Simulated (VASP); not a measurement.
# Au: single point with PBEsol

The system is Au.

```xyz
1
Lattice="-1.6198 1.6198 1.6198 1.6198 -1.6198 1.6198 1.6198 1.6198 -1.6198" Properties=species:S:1:pos:R:3 pbc="T T T"
Au    0.0000    0.0000    0.0000
```

This isn't the form of Au at room conditions, which is fcc.

| Item | Value |
| --- | --- |
| Program | VASP 6.6.1 |
| Task | single point |
| Functional | PBEsol |
| Potentials or basis | VASP PAW PBE potentials, release 64 (Au) |
| Cutoff | 500 eV |
| k mesh | 8 × 8 × 8 |
| Occupations | gaussian, width 0.1 eV |
| Spin | no spin polarisation |

```
Pressure               : 0.0 GPa
Band gap on the k mesh : zero (an odd number of electrons rules out a gap without spin polarisation)
```

Levels at points of the mesh, in eV from the Fermi level:
| k point | band 1 | band 2 | band 3 | band 4 | band 5 | band 6 | band 7 | band 8 | band 9 | band 10 |
| --- | --- | --- | --- | --- | --- | --- | --- | --- | --- | --- |
| (0.00, 0.00, 0.00) | -10.14 | -5.10 | -5.10 | -5.10 | -3.14 | -3.14 | 16.29 | 16.29 | 16.29 | 24.15 |
| (0.50, 0.00, 0.00) | -7.51 | -6.21 | -3.29 | -2.93 | -1.59 | -0.91 | 3.35 | 12.15 | 13.69 | 21.66 |
| (0.50, 0.50, 0.50) | -7.08 | -7.08 | -1.98 | -1.98 | -1.98 | 6.05 | 6.05 | 6.05 | 9.52 | 15.82 |

It took 5.5 s on 1 thread of Intel(R) Xeon(R) Processor (Emerald Rapids), with other jobs on the host, peak memory 0.13 GiB.

Caveat: the PAW data sets were made with another functional, which shifts forces and pressure a little; spin-orbit coupling is left out, which moves the levels of the heavy elements.
